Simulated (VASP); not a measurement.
A run of VASP 6.6.1:

INCAR

```
PREC = Accurate ; ENCUT = 520
EDIFF = 1E-7 ; ISMEAR = -1
SIGMA = 0.08 ; LREAL = F
LASPH = T ; NELM = 80
ALGO = Normal ; ISIF = 2
LWAVE = F ; LCHARG = T
GGA = PE ; LELF = T
LVHAR = T ; NBANDS = 20
```

File KPOINTS:

```
regular mesh
0
Gamma
  11 11 11
```

POSCAR

```
Nb
1.0
    0.0000000000      3.0142402004      3.0142402004
    3.0142402004      0.0000000000      3.0142402004
    3.0142402004      3.0142402004      0.0000000000
Nb
2
Direct
    0.0000000000      0.0000000000      0.0000000000
    0.2500000000      0.2500000000      0.2500000000
```

Potentials or basis: VASP PAW PBE potentials, release 64 (Nb_sv).

Launch:

```console
$ cat potpaw_PBE.64/Nb_sv/POTCAR > POTCAR
$ mpirun -np 1 vasp_std > vasp.out
```

Hardware: 1 thread of Intel(R) Xeon(R) 6975P-C (Granite Rapids), with other jobs on the host.

Question: Estimate the wall time of this run.

Answer: It took 26 s on 1 thread of Intel(R) Xeon(R) 6975P-C (Granite Rapids) (shared host), peak memory 0.2 GiB. Counts: scf iterations 14, k points 56.
